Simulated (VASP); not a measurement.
K2S, 3 atoms in the cell. The structure is cubic, space group Fm-3m (No. 225). The conventional cell has a = 7.406 Å, b = 7.406 Å, c = 7.406 Å, α = 90.00°, β = 90.00°, γ = 90.00°. S (site symmetry m-3m) has 8 K at 3.21 Å within 4.2 Å. K (site symmetry -43m) has 4 S at 3.21 Å and 6 K at 3.70 Å within 4.2 Å. 

| Property | Result |
| --- | --- |
| Program | VASP 6.6.1 |
| Task | single point |
| Functional | PBE-based screened hybrid with 30 % exact exchange |
| Potentials or basis | VASP PAW PBE potentials, release 64 (S, K_sv) |
| Cutoff | 400 eV |
| k mesh | 4 × 4 × 4 |
| Occupations | gaussian, width 0.01 eV |
| Spin | no spin polarisation |
| Dipole correction | no |
| Grid for exact exchange (PRECFOCK) | Normal |
| Share of exact exchange | 0.3 |
| Further INCAR settings | ALGO = Normal; EDIFF = 1e-06; NBANDS = 19 |
| Screening parameter | 0.3 1/Å |

Potentials or basis: VASP PAW PBE potentials, release 64 (S, K_sv).

Command:

```sh
$ cat potpaw_PBE.64/S/POTCAR potpaw_PBE.64/K_sv/POTCAR > POTCAR
$ cp INCAR.step1 INCAR
$ mpirun -np 1 vasp_std > vasp.out
$ cp INCAR.step2 INCAR
$ mpirun -np 1 vasp_std > vasp.out
```

Hardware: 1 thread of Oxide Virtual Turin-like Processor, on a shared host.

Question: How long does it take, and how much memory?

Answer: Wall time 27 min on 1 thread of Oxide Virtual Turin-like Processor, with other jobs on the host, peak memory 0.29 GiB. Counts: k points 8.
